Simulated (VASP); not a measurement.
## C: single point with r2SCAN

Crystal: C.

```
C
1.0
     1.88203   -4.36946    0.00000
     1.88203    4.36946    0.00000
     0.00000    0.00000    2.50471
C
8
Direct
  0.64817 0.98134 0.00000
  0.35183 0.01866 0.00000
  0.01866 0.35183 0.00000
  0.98134 0.64817 0.00000
  0.40474 0.22633 0.50000
  0.59526 0.77367 0.50000
  0.77367 0.59526 0.50000
  0.22633 0.40474 0.50000
```

This cell differs from its parent crystal: strain -0.1125 x Voigt [1, 0, 0, 0, 0, 0].

```
Program                : VASP 6.6.1
Task                   : single point
Functional             : r2SCAN
Potentials or basis    : VASP PAW PBE potentials, release 64 (C)
Cutoff                 : 520 eV
k mesh                 : 6 × 6 × 10
Occupations            : gaussian, width 0.05 eV
Spin                   : no spin polarisation
Dipole correction      : no
Further INCAR settings : ALGO = Normal; EDIFF = 1e-06; NBANDS = 26
```

The pressure is 76.0 GPa and the largest force is 3.293 eV/Å. The band gap on the k mesh is 2.19 eV (least direct gap 3.38 eV).

Forces on the atoms (eV/Å):
```
C   -1.704  0.389  0.000
C    1.704 -0.389  0.000
C    1.704  0.389  0.000
C   -1.704 -0.389  0.000
C   -3.276  0.329  0.000
C    3.276 -0.329  0.000
C    3.276  0.329  0.000
C   -3.276 -0.329  0.000
```

Stress tensor (GPa, compression positive):
```
215.25   0.00   0.00
  0.00   8.22   0.00
  0.00   0.00   4.52
```

Levels at points of the mesh, in eV from the valence-band top:
| k point | band 14 | band 15 | band 16 | band 17 | band 18 | band 19 |
| --- | --- | --- | --- | --- | --- | --- |
| (0.00, 0.00, 0.00) | -2.88 | -2.67 | -2.32 | 2.62 | 3.10 | 3.16 |
| (0.50, 0.00, 0.00) | -4.72 | -4.28 | -3.46 | 4.40 | 4.95 | 5.15 |
| (0.50, 0.50, 0.00) | -1.57 | -0.77 | 0.00 | 3.38 | 3.38 | 5.51 |
| (0.00, 0.00, 0.50) | -8.26 | -3.55 | -3.53 | 6.18 | 6.43 | 6.77 |
| (0.50, 0.00, 0.50) | -5.32 | -5.28 | -4.10 | 5.89 | 5.90 | 6.01 |
| (0.50, 0.50, 0.50) | -7.62 | -5.73 | -5.67 | 2.19 | 2.97 | 3.79 |

It took 2.2 min on 1 thread of Intel(R) Xeon(R) Platinum 8488C (Sapphire Rapids), with other jobs on the host, peak memory 0.19 GiB.

Caveat: the cell differs from its parent crystal (strain -0.1125 x Voigt [1, 0, 0, 0, 0, 0]); the stress differs along the axes, from 5 to 215 GPa; the PAW data sets were made with another functional, which shifts forces and pressure a little. A k mesh can miss the band edges.
